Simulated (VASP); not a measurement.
# In (I4/mmm) in VASP: single point with PBE

Aim: the single point of In with PBE.

Everything below comes from runs of VASP 6.6.1. Logs are shortened: lines on timing, memory, paths and dates and some standing lists are left out, and cuts for length are marked.

## (1) The cell of the first run

It takes space group I4/mmm (No. 139, tetragonal). The conventional cell has a = 3.252 Å, b = 3.252 Å, c = 4.948 Å, α = 90.00°, β = 90.00°, γ = 90.00°. Within 4.3 Å of In (site symmetry 4/mmm) lie 12 In at 3.25 to 3.38 Å.

## (2) Single point, PBE

INCAR

```
SYSTEM = In
ALGO = Normal
EDIFF = 1E-6
ENCUT = 520
GGA = PE
ISIF = 2
ISMEAR = -1
ISYM = 0
LASPH = .True.
LCHARG = .True.
LELF = .True.
LREAL = .False.
LVHAR = .True.
LWAVE = .False.
NBANDS = 12
NELM = 80
PREC = Accurate
SIGMA = 0.05
```

KPOINTS

```
k-points
0
Gamma
  12 12 14
  0 0 0
```

POSCAR

```
In
1.0
   -1.6261500000      1.6261500000      2.4739500000
    1.6261500000     -1.6261500000      2.4739500000
    1.6261500000      1.6261500000     -2.4739500000
In
1
Direct
    0.0000000000      0.0000000000      0.0000000000
```

Potentials or basis: VASP PAW PBE potentials, release 64 (In_d).

On the command line:

```console
$ cat potpaw_PBE.64/In_d/POTCAR > POTCAR
$ mpirun -np 1 vasp_std > vasp.out
```

OUTCAR:

```text
SYSTEM = In
   EDIFF = 1E-6
   ENCUT = 520
   GGA = PE
   ISIF = 2
   ISMEAR = -1
   ISYM = 0
   LASPH = .True.
   LREAL = .False.
   NELM = 80
   PREC = Accurate

 ion  position               nearest neighbor table
   1  0.000  0.000  0.000-

IMPORTANT INFORMATION: All symmetrisations will be switched off!
NOSYMM: (Re-)initialisation of all symmetry stuff for point group C_1.

----------------------------------------------------------------------------------------

                                     Primitive cell

  volume of cell :      26.1681

  direct lattice vectors                    reciprocal lattice vectors
    -1.626150000  1.626150000  2.473950000     0.000000000  0.307474710  0.202105944
     1.626150000 -1.626150000  2.473950000     0.307474710  0.000000000  0.202105944
     1.626150000  1.626150000 -2.473950000     0.307474710  0.307474710  0.000000000

  length of vectors
     3.377744254  3.377744254  3.377744254     0.367950418  0.367950418  0.434834905

  position of ions in fractional coordinates (direct lattice)
     0.000000000  0.000000000  0.000000000

  ion indices of the primitive-cell ions
   primitive index   ion index
                 1           1

----------------------------------------------------------------------------------------

 KPOINTS: k-points

Automatic generation of k-mesh.
 Grid dimensions read from file:
 generate k-points for:   12   12   14

 Generating k-lattice:

  Cartesian coordinates                     Fractional coordinates (reciprocal lattice)
     0.000000000  0.025622893  0.016842162     0.083333333  0.000000000 -0.000000000
     0.025622893  0.000000000  0.016842162     0.000000000  0.083333333 -0.000000000
     0.021962479  0.021962479  0.000000000     0.000000000  0.000000000  0.071428571

  Length of vectors
     0.030662535  0.030662535  0.031059636

  Shift w.r.t. Gamma in fractional coordinates (k-lattice)
     0.000000000  0.000000000  0.000000000

 -----------------------------------------------------------------------------
|                                                                             |
|           W    W    AA    RRRRR   N    N  II  N    N   GGGG   !!!           |
|           W    W   A  A   R    R  NN   N  II  NN   N  G    G  !!!           |
|           W    W  A    A  R    R  N N  N  II  N N  N  G       !!!           |
|           W WW W  AAAAAA  RRRRR   N  N N  II  N  N N  G  GGG   !            |
|           WW  WW  A    A  R   R   N   NN  II  N   NN  G    G                |
|           W    W  A    A  R    R  N    N  II  N    N   GGGG   !!!           |
[... 75 lines left out ...]
   NELECT =      13.0000    total number of electrons
   NUPDOWN=      -1.0000    fix difference up-down
   EMIN   =  10.00;   EMAX   =-10.00  energy-range for DOS
   EFERMI =   0.00;   METHOD = LEGACY
   ISMEAR =    -1;   SIGMA  =   0.05  broadening in eV -4-tet -1-fermi 0-gaus
   EFERMI_NEDOS =   21; number of points for ismear=-14 and -15
   IALGO  =     38    algorithm
   IMIX   =      4    mixing-type and parameters
     AMIX     =   0.40;   BMIX     =  1.00
     AMIX_MAG =   1.60;   BMIX_MAG =  1.00
  volume/ion in A,a.u.               =      26.17       176.59
  Fermi-wavevector in a.u.,A,eV,Ry     =   1.296578  2.450177 22.872944  1.681114
  Thomas-Fermi vector in A             =   2.428025
   LORBIT       =      0    0 simple, 1 ext, 2 COOP (PROOUT), +10 PAW based schemes
   GGA     = PE    functional components
   LHFCALC =     F    Hartree Fock is set to
   AEXX    =    0.0000 exact exchange contribution
   IVDW    =     0    specifies the selected vdW correction
   LEPSILON=     F    determine dielectric tensor
   LRPA    =     F    only Hartree local field effects (RPA)
 non-spin polarized calculation
  energy-cutoff  :      520.00
  volume of cell :       26.17
 maximum number of plane-waves:       721
 NGX is ok and might be reduce to    28

 number of electron      13.0000006 magnetization

 Free energy of the ion-electron system (eV)
  ---------------------------------------------------
  ext. energy  EPLUGINS =         0.00000000
  ---------------------------------------------------
  free energy    TOTEN  =        -2.55223868 eV

  energy without entropy =       -2.54814045  energy(sigma->0) =       -2.55018957

 E-fermi :   7.5097     XC(G=0): -10.2516

 val. band max:        7.5075307331   @ k =   0.2500   0.2500   0.2857
 cond. band min:       7.5118516727   @ k =   0.2500   0.3333   0.2143
 fundamental gap:      0.0043209396
 Fermi energy:         7.5097046663

 k-point     1 :       0.0000    0.0000    0.0000
  band No.  band energies     occupation
      1      -7.1849      2.00000
      2      -7.0804      2.00000
      3      -7.0795      2.00000
      4      -6.9987      2.00000
      5      -6.8954      2.00000
      6      -2.0222      2.00000
      7      18.0592      0.00000
      8      18.0600      0.00000
      9      18.2321      0.00000
     10      19.0971      0.00000
     11      21.4751      0.00000
     12      21.6026      0.00000
[... 331 lines left out ...]
 k-point    24 :       0.3333    0.1667    0.0000
  band No.  band energies     occupation
      1      -7.1285      2.00000
      2      -7.0925      2.00000
      3      -7.0337      2.00000
      4      -6.8748      2.00000
      5      -6.8529      2.00000
      6       1.8373      2.00000
      7       7.2206      1.99385
      8      12.1365      0.00000
      9      14.8710      0.00000
     10      17.6261      0.00000
     11      20.7559      0.00000
     12      22.5647      0.00000

 [... further k-points ...]

------------------------ aborting loop because EDIFF is reached ----------------------------------------

  FORCE on cell =-STRESS in cart. coord.  units (eV):
  Direction    XX          YY          ZZ          XY          YZ          ZX
  --------------------------------------------------------------------------------------
  -------------------------------------------------------------------------------------
  Total        0.3102592      0.3102585      0.3573218     -0.0366506      0.0299655      0.0299618
  in kB       18.9960413     18.9960020     21.8775128     -2.2439858      1.8346764      1.8344497
  external PRESSURE =      19.9565187 kB  Pullay stress =       0.0000000 kB

 VOLUME and BASIS-vectors are now :
 -----------------------------------------------------------------------------
  energy-cutoff  :      520.00
  volume of cell :       26.17
      direct lattice vectors                 reciprocal lattice vectors
    -1.626150000  1.626150000  2.473950000     0.000000000  0.307474710  0.202105944
     1.626150000 -1.626150000  2.473950000     0.307474710  0.000000000  0.202105944
     1.626150000  1.626150000 -2.473950000     0.307474710  0.307474710  0.000000000

 POSITION                                       TOTAL-FORCE (eV/Angst)
 -----------------------------------------------------------------------------------
      0.00000      0.00000      0.00000         0.000002     -0.000000      0.000001
 -----------------------------------------------------------------------------------
    total drift:                                0.000002     -0.000000      0.000001

  FREE ENERGIE OF THE ION-ELECTRON SYSTEM (eV)
  ---------------------------------------------------
  free  energy   TOTEN  =        -2.5522386797 eV

  energy  without entropy=       -2.5481404538  energy(sigma->0) =       -2.55018957
```

stdout:

```text
POSCAR found type information on POSCAR In
 POSCAR found :  1 types and       1 ions
 scaLAPACK will be used
 LDA part: xc-table for (Slater+PW92), standard interpolation
 -----------------------------------------------------------------------------
|                                                                             |
|           W    W    AA    RRRRR   N    N  II  N    N   GGGG   !!!           |
|           W    W   A  A   R    R  NN   N  II  NN   N  G    G  !!!           |
|           W    W  A    A  R    R  N N  N  II  N N  N  G       !!!           |
|           W WW W  AAAAAA  RRRRR   N  N N  II  N  N N  G  GGG   !            |
|           WW  WW  A    A  R   R   N   NN  II  N   NN  G    G                |
|           W    W  A    A  R    R  N    N  II  N    N   GGGG   !!!           |
|                                                                             |
|     Your reciprocal lattice and k-lattice belong to different lattice       |
|     classes:                                                                |
|                                                                             |
|        The reciprocal lattice is body-centered tetragonal,                  |
|        whereas your k-lattice is base-centered monoclinic.                  |
|                                                                             |
|     Results are often still useful ...                                      |
|                                                                             |
 -----------------------------------------------------------------------------

 POSCAR, INCAR and KPOINTS ok, starting setup
 FFT: planning ... GRIDC
 FFT: planning ... GRID_SOFT
 FFT: planning ... GRID
 WAVECAR not read
 entering main loop
```

It took 4.4 min on 1 thread of Intel Xeon Platinum 8488C (Sapphire Rapids), shared host; peak memory 0.41 GiB.

Results:

```yaml
Free_energy: -2.5522 eV
Pressure: 2.0 GPa
Band_gap_on_the_k_mesh: zero (an odd number of electrons rules out a gap without spin polarisation)
```

Caveat: spin-orbit coupling is left out, which moves the levels of the heavy elements.
